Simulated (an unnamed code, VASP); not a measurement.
# Two plane-wave programs on Cu

The input POSCAR:

```
Cu
1.0
    0.0000000000      1.8075000000      1.8075000000
    1.8075000000      0.0000000000      1.8075000000
    1.8075000000      1.8075000000      0.0000000000
Cu
1
Direct
    0.0000000000      0.0000000000      0.0000000000
```

INCAR.step1

```
ALGO = Normal ; EDIFF = 1E-5
EDIFFG = -0.005 ; ENCUT = 600
GGA = PE ; GGA_COMPAT = F
IBRION = 2 ; ISIF = 3
ISMEAR = -1 ; LASPH = T
LCHARG = F ; LREAL = F
LWAVE = T ; NBANDS = 12
NELM = 120 ; NELMIN = 4
NSW = 100 ; PREC = Accurate
SIGMA = 0.05
```

The input INCAR.step2:

```
ALGO = Normal ; EDIFF = 1E-7
EDIFFG = -0.01 ; ENCUT = 600
GGA = PE ; GGA_COMPAT = F
HFSCREEN = 0.2079 ; IBRION = 2
ISIF = 3 ; ISMEAR = -1
ISTART = 1 ; LASPH = T
LCHARG = F ; LHFCALC = T
LREAL = F ; LWAVE = F
NELM = 120 ; NELMIN = 4
NSW = 60 ; PREC = Accurate
PRECFOCK = Normal ; SIGMA = 0.05
```

Contents of KPOINTS:

```
k-points
0
Gamma
  7 7 7
```

The input input.yaml:

```yaml
crystal:
  lattice:
    - [0.0, 1.8075, 1.8075]
    - [1.8075, 0.0, 1.8075]
    - [1.8075, 1.8075, 0.0]
  atoms:
    - { symbol: Cu, position: [0.0, 0.0, 0.0] }
hamiltonian:
  xc: hse06
  pseudopotentials: { kind: paw }
kpoints:
  mp_grid: { grid: [7, 7, 7] }
scf:
  occupations: { method: fermi_dirac, width: 0.05 }
output:
  forces: true
  stress: true
relax:
  f_tol: 0.01
  max_steps: 40
  cell: { stress_tol: 0.05 }
```

Alike in both runs: task relaxation of cell and atoms; functional HSE06; k mesh 7 × 7 × 7; occupations fermi-dirac, width 0.05 eV; no spin polarisation.

|  | VASP | unnamed code |
| --- | --- | --- |
| version | VASP 6.6.1 | unnamed code |
| potentials or method | VASP PAW PBE potentials, release 64 (Cu) | unnamed-code PAW |
| plane-wave cutoff (eV) | 600 | 420 |
| valence electrons in the cell | 11 | 19 |

```tsv
	VASP	unnamed code	unnamed code less VASP
gap on the k mesh at the Fermi level, each at its own relaxed structure (eV)	none	none	-
relaxed volume (Å³/atom)	12.01	11.95	-0.058
relaxed length of the cell vector where the two differ most in proportion (Å)	2.570	2.566	-0.0041
```

A gap of «none» marks a metal or a gap that the smearing closes. VASP's potentials hold 11 valence electrons a cell and the unnamed code's 19, so a difference there can come from the potentials and not from the codes.

The k mesh is coarse, so the values compare programs but aren't converged. Noted on the unnamed code's run: the plane-wave basis is chosen anew once the cell has moved, so the energies of steps on either side of that aren't comparable.

Run times:

- unnamed code: 23 s of wall time on 2 threads of an Arm Neoverse V2, started by `dft run input.yaml --threads 2 --pin off --max-ram 5632MiB --backend cpu --events-out ev --progress --plain --runs-dir out`.

Each run was timed once on a shared host, so it is rough. The unnamed code's time covers its whole relaxation, of 4 steps. The unnamed code was a development build. These times show the scale of the cost.
